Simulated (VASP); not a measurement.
# BAs (F-43m) in VASP: single point with r2SCAN+D3(BJ)

Aim: the single point of BAs with r2SCAN+D3(BJ).

Everything below comes from runs of VASP 6.6.1. Logs are shortened: lines on timing, memory, paths and dates and some standing lists are left out, and cuts for length are marked.

**1. The cell of the first run**

The structure is cubic, space group F-43m (No. 216). Conventional cell: a = 4.764 Å, b = 4.764 Å, c = 4.764 Å, α = 90.00°, β = 90.00°, γ = 90.00°. B (site symmetry -43m) has 4 As at 2.06 Å within 2.7 Å. As (site symmetry -43m) has 4 B at 2.06 Å within 2.7 Å.

**2. Single point, r2SCAN+D3(BJ) (13.52 Å³/atom)**

File POSCAR:

```
BAs
1.0
    0.0000000000      2.3820000000      2.3820000000
    2.3820000000      0.0000000000      2.3820000000
    2.3820000000      2.3820000000      0.0000000000
B As
1 1
Direct
    0.0000000000      0.0000000000      0.0000000000
    0.2500000000      0.2500000000      0.2500000000
```

File INCAR.step1:

```
SYSTEM = BAs
  PREC = Accurate
  ENCUT = 550
  ISMEAR = 0
  SIGMA = 0.02
  LREAL = .False.
  LASPH = .True.
  NELM = 120
  NBANDS = 11
  GGA = PE
  ALGO = Normal
  EDIFF = 1E-5
  LWAVE = .True.
  LCHARG = .False.
  GGA_COMPAT = .False.
```

File INCAR.step2:

```
SYSTEM = BAs
  PREC = Accurate
  ENCUT = 550
  EDIFF = 1E-6
  ISMEAR = 0
  SIGMA = 0.02
  LREAL = .False.
  LASPH = .True.
  NELM = 120
  ALGO = Normal
  ISIF = 2
  LWAVE = .False.
  LCHARG = .True.
  METAGGA = R2SCAN
  LMIXTAU = .True.
  IVDW = 12
  VDW_S6 = 1.0
  VDW_S8 = 0.78981345
  VDW_A1 = 0.49484001
  VDW_A2 = 5.73083694
  LELF = .True.
  LVHAR = .True.
  NBANDS = 11
  ISTART = 1
  GGA_COMPAT = .False.
```

File KPOINTS:

```
regular mesh
0
Gamma
  10 10 10
  0 0 0
```

Potentials or basis: VASP PAW PBE potentials, release 64 (B, As).

Launch:

```console
$ cat potpaw_PBE.64/B/POTCAR potpaw_PBE.64/As/POTCAR > POTCAR
$ cp INCAR.step1 INCAR
$ mpirun -np 1 vasp_std > vasp.out
$ cp INCAR.step2 INCAR
$ mpirun -np 1 vasp_std > vasp.out
```

OUTCAR:

```text
SYSTEM = BAs
   PREC = Accurate
   ENCUT = 550
   EDIFF = 1E-6
   ISMEAR = 0
   LREAL = .False.
   LASPH = .True.
   NELM = 120
   ISIF = 2
   METAGGA = R2SCAN
   IVDW = 12
   ISTART = 1
 IVDW          = 12

 ion  position               nearest neighbor table
   1  0.000  0.000  0.000-   2 2.06   2 2.06   2 2.06   2 2.06
   2  0.250  0.250  0.250-   1 2.06   1 2.06   1 2.06   1 2.06

  LATTYP: Found a face centered cubic cell.
 ALAT       =     4.7640000000

  Lattice vectors:

 A1 = (   0.0000000000,   2.3820000000,   2.3820000000)
 A2 = (   2.3820000000,   0.0000000000,   2.3820000000)
 A3 = (   2.3820000000,   2.3820000000,   0.0000000000)

Analysis of symmetry for initial positions (statically):
=====================================================================
 Subroutine PRICEL returns:
 Original cell was already a primitive cell.

 Routine SETGRP: Setting up the symmetry group for a
 face centered cubic supercell.

 Subroutine GETGRP returns: Found 24 space group operations
 (whereof 24 operations were pure point group operations)
 out of a pool of 48 trial point group operations.

The static configuration has the point symmetry T_d .

Analysis of symmetry for dynamics (positions and initial velocities):
=====================================================================
 Subroutine PRICEL returns:
 Original cell was already a primitive cell.

 Routine SETGRP: Setting up the symmetry group for a
 face centered cubic supercell.

 Subroutine GETGRP returns: Found 24 space group operations
 (whereof 24 operations were pure point group operations)
 out of a pool of 48 trial point group operations.

The dynamic configuration has the point symmetry T_d .

 Subroutine INISYM returns: Found 24 space group operations
 (whereof 24 operations are pure point group operations),
 and found     1 'primitive' translations

----------------------------------------------------------------------------------------

                                     Primitive cell

  volume of cell :      27.0306

  direct lattice vectors                    reciprocal lattice vectors
     0.000000000  2.382000000  2.382000000    -0.209907641  0.209907641  0.209907641
     2.382000000  0.000000000  2.382000000     0.209907641 -0.209907641  0.209907641
     2.382000000  2.382000000  0.000000000     0.209907641  0.209907641 -0.209907641

  length of vectors
     3.368656706  3.368656706  3.368656706     0.363570698  0.363570698  0.363570698

  position of ions in fractional coordinates (direct lattice)
     0.000000000  0.000000000  0.000000000
     0.250000000  0.250000000  0.250000000

  ion indices of the primitive-cell ions
   primitive index   ion index
                 1           1
                 2           2

----------------------------------------------------------------------------------------

 KPOINTS: regular mesh

Automatic generation of k-mesh.
 Grid dimensions read from file:
 generate k-points for:   10   10   10

 Generating k-lattice:

  Cartesian coordinates                     Fractional coordinates (reciprocal lattice)
    -0.020990764  0.020990764  0.020990764     0.100000000  0.000000000  0.000000000
     0.020990764 -0.020990764  0.020990764     0.000000000  0.100000000  0.000000000
     0.020990764  0.020990764 -0.020990764     0.000000000  0.000000000  0.100000000

  Length of vectors
     0.036357070  0.036357070  0.036357070

  Shift w.r.t. Gamma in fractional coordinates (k-lattice)
     0.000000000  0.000000000  0.000000000

 Subroutine IBZKPT returns following result:
 ===========================================

 Found     47 irreducible k-points:

 Following reciprocal coordinates:
            Coordinates               Weight
  0.000000  0.000000  0.000000      1.000000
  0.100000  0.000000  0.000000      8.000000
  0.200000  0.000000  0.000000      8.000000
  0.300000  0.000000  0.000000      8.000000
  0.400000  0.000000  0.000000      8.000000
  0.500000  0.000000  0.000000      4.000000
[... 16 lines left out ...]
  0.300000  0.300000  0.000000      6.000000
  0.400000  0.300000  0.000000     24.000000
 [... further k-points ...]
   k-points           NKPTS =     47   k-points in BZ     NKDIM =     47   number of bands    NBANDS=     11
   number of dos      NEDOS =    301   number of ions     NIONS =      2
   total plane-waves  NPLWV =  21952
   dimension x,y,z NGX =    28 NGY =   28 NGZ =   28
   dimension x,y,z NGXF=    56 NGYF=   56 NGZF=   56
   ions per type =               1   1
   NGX,Y,Z   is equivalent  to a cutoff of  13.82, 13.82, 13.82 a.u.
   NGXF,Y,Z  is equivalent  to a cutoff of  27.64, 27.64, 27.64 a.u.
 SYSTEM =  BAs
   PREC   = accura    normal or accurate (medium, high low for compatibility)
   ISTART =      1    job   : 0-new  1-cont  2-samecut
   ICHARG =      0    charge: 1-file 2-atom 10-const
   ISPIN  =      1    spin polarized calculation?
   LNONCOLLINEAR =      F non collinear calculations
   LSORBIT =      F    spin-orbit coupling
   LASPH  =      T    aspherical Exc in radial PAW
   ENCUT  =  550.0 eV  40.42 Ry    6.36 a.u.   6.44  6.44  6.44*2*pi/ulx,y,z
   NELM   =    120;   NELMIN=  2; NELMDL=  0     # of ELM steps
   EDIFF  = 0.1E-05   stopping-criterion for ELM
   LREAL  =      F    real-space projection
   EDIFFG = 0.1E-04   stopping-criterion for IOM
   NSW    =      0    number of steps for IOM
   IBRION =     -1    ionic relax: 0-MD 1-quasi-New 2-CG
   NFREE  =      0    steps in history (QN), initial steepest desc. (CG)
   ISIF   =      2    stress and relaxation
   ISYM   =      2    0-nonsym 1-usesym 2-fastsym
   POTIM  = 0.5000    time-step for ionic-motion
   TEBEG  =    0.0;   TEEND  =   0.0 temperature during run
   PSTRESS=    0.0 pullay stress
   NELECT =       8.0000    total number of electrons
   NUPDOWN=      -1.0000    fix difference up-down
   EMIN   =  10.00;   EMAX   =-10.00  energy-range for DOS
   EFERMI =   0.00;   METHOD = LEGACY
   ISMEAR =     0;   SIGMA  =   0.02  broadening in eV -4-tet -1-fermi 0-gaus
   EFERMI_NEDOS =   21; number of points for ismear=-14 and -15
   IALGO  =     38    algorithm
   IMIX   =      4    mixing-type and parameters
     AMIX     =   0.40;   BMIX     =  1.00
     AMIX_MAG =   1.60;   BMIX_MAG =  1.00
  volume/ion in A,a.u.               =      13.52        91.21
  Fermi-wavevector in a.u.,A,eV,Ry     =   1.090987  2.061667 16.194382  1.190254
  Thomas-Fermi vector in A             =   2.227223
   LORBIT       =      0    0 simple, 1 ext, 2 COOP (PROOUT), +10 PAW based schemes
   METAGGA = R2SCAN    functional components
   LHFCALC =     F    Hartree Fock is set to
   AEXX    =    0.0000 exact exchange contribution
   IVDW    =    12    specifies the selected vdW correction
   LEPSILON=     F    determine dielectric tensor
   LRPA    =     F    only Hartree local field effects (RPA)
 non-spin polarized calculation
 Gauss-broadening in eV      SIGMA  =   0.02
  energy-cutoff  :      550.00
  volume of cell :       27.03
 maximum number of plane-waves:       804
 NGX is ok and might be reduce to    28

 number of electron       8.0000000 magnetization

 Free energy of the ion-electron system (eV)
  ---------------------------------------------------
  ext. energy  EPLUGINS =         0.00000000
  ---------------------------------------------------
  free energy    TOTEN  =       -22.25417467 eV

  energy without entropy =      -22.25417467  energy(sigma->0) =      -22.25417467

 E-fermi :   6.2136     XC(G=0): -11.1704

 val. band max:        6.1155079338   @ k =   0.0000   0.0000   0.0000
 cond. band min:       7.4768401815   @ k =   0.4000   0.4000   0.0000
 fundamental gap:      1.3613322477
 Fermi energy:         6.2136134842

 k-point     1 :       0.0000    0.0000    0.0000
  band No.  band energies     occupation
      1     -10.1208      2.00000
      2       6.1155      2.00000
      3       6.1155      2.00000
      4       6.1155      2.00000
      5       9.5702      0.00000
      6       9.5702      0.00000
      7       9.5702      0.00000
      8      11.3776      0.00000
      9      16.5393      0.00000
     10      19.5883      0.00000
     11      19.5883      0.00000

 k-point     2 :       0.1000    0.0000    0.0000
  band No.  band energies     occupation
      1      -9.9471      2.00000
      2       4.6399      2.00000
      3       5.7904      2.00000
      4       5.7904      2.00000
      5       9.8208      0.00000
      6       9.9981      0.00000
      7       9.9981      0.00000
      8      12.2370      0.00000
      9      17.1999      0.00000
     10      18.5607      0.00000
     11      18.5607      0.00000

 k-point     3 :       0.2000    0.0000    0.0000
  band No.  band energies     occupation
      1      -9.4342      2.00000
      2       2.1404      2.00000
      3       5.1738      2.00000
      4       5.1738      2.00000
      5       9.6579      0.00000
      6      10.7683      0.00000
      7      10.7683      0.00000
      8      13.9503      0.00000
      9      17.8313      0.00000
     10      17.8313      0.00000
     11      18.1963      0.00000
[... 267 lines left out ...]
 k-point    23 :       0.3000    0.3000    0.0000
  band No.  band energies     occupation
      1      -8.0877      2.00000
      2       0.5944      2.00000
      3       2.7140      2.00000
      4       2.7140      2.00000
      5       7.6966      0.00000
      6      10.1080      0.00000
      7      15.1586      0.00000
      8      15.1586      0.00000
      9      17.9979      0.00000
     10      21.8661      0.00000
     11      22.2365      0.00000

 k-point    24 :       0.4000    0.3000    0.0000
  band No.  band energies     occupation
      1      -7.3101      2.00000
      2      -0.7379      2.00000
      3       1.8952      2.00000
      4       2.3986      2.00000
      5       8.0169      0.00000
      6       9.8287      0.00000
      7      15.5923      0.00000
      8      15.8155      0.00000
      9      19.1475      0.00000
     10      22.7531      0.00000
     11      23.0018      0.00000

 [... further k-points ...]

------------------------ aborting loop because EDIFF is reached ----------------------------------------

 Edisp (eV)   -0.31009

 E8    (eV) :    -0.0936

  FORCE on cell =-STRESS in cart. coord.  units (eV):
  Direction    XX          YY          ZZ          XY          YZ          ZX
  --------------------------------------------------------------------------------------
  -------------------------------------------------------------------------------------
  Total       0.03965     0.03965     0.03965     0.00000    -0.00000    -0.00000
  in kB       2.35013     2.35013     2.35013     0.00000    -0.00000    -0.00000
  external pressure =        2.35 kB  Pullay stress =        0.00 kB

 VOLUME and BASIS-vectors are now :
 -----------------------------------------------------------------------------
  energy-cutoff  :      550.00
  volume of cell :       27.03
      direct lattice vectors                 reciprocal lattice vectors
     0.000000000  2.382000000  2.382000000    -0.209907641  0.209907641  0.209907641
     2.382000000  0.000000000  2.382000000     0.209907641 -0.209907641  0.209907641
     2.382000000  2.382000000  0.000000000     0.209907641  0.209907641 -0.209907641

 POSITION                                       TOTAL-FORCE (eV/Angst)
 -----------------------------------------------------------------------------------
      0.00000      0.00000      0.00000        -0.000000     -0.000000     -0.000000
      1.19100      1.19100      1.19100         0.000000      0.000000      0.000000
 -----------------------------------------------------------------------------------
    total drift:                               -0.000000     -0.000000     -0.000000

  FREE ENERGIE OF THE ION-ELECTRON SYSTEM (eV)
  ---------------------------------------------------
  free  energy   TOTEN  =       -22.5642616897 eV

  energy  without entropy=      -22.5642616897  energy(sigma->0) =      -22.56426169
```

Run time: 85 s. Hardware: 1 thread of Intel Xeon 8481C, shared host; peak memory 0.18 GiB.

What came out:

| Quantity | Value |
| --- | --- |
| Free energy | -22.5643 eV |
| Pressure | 0.2 GPa |
| Band gap on the k mesh | 1.36 eV (least direct gap 3.45 eV) |
| Dispersion energy per atom | -0.155 eV |

Levels at points of the mesh, in eV from the valence-band top:
```csv
k point,band 1,band 2,band 3,band 4,band 5,band 6,band 7,band 8,band 9
"(0.00, 0.00, 0.00)",-16.24,0.00,0.00,0.00,3.45,3.45,3.45,5.26,10.42
"(0.50, 0.00, 0.00)",-13.18,-9.30,-1.95,-1.95,3.02,5.06,5.06,9.60,13.71
"(0.50, 0.50, 0.00)",-11.73,-9.11,-4.35,-4.35,1.60,1.69,12.24,12.24,13.96
```

Caveat: the PAW data sets were made with another functional, which shifts forces and pressure a little.
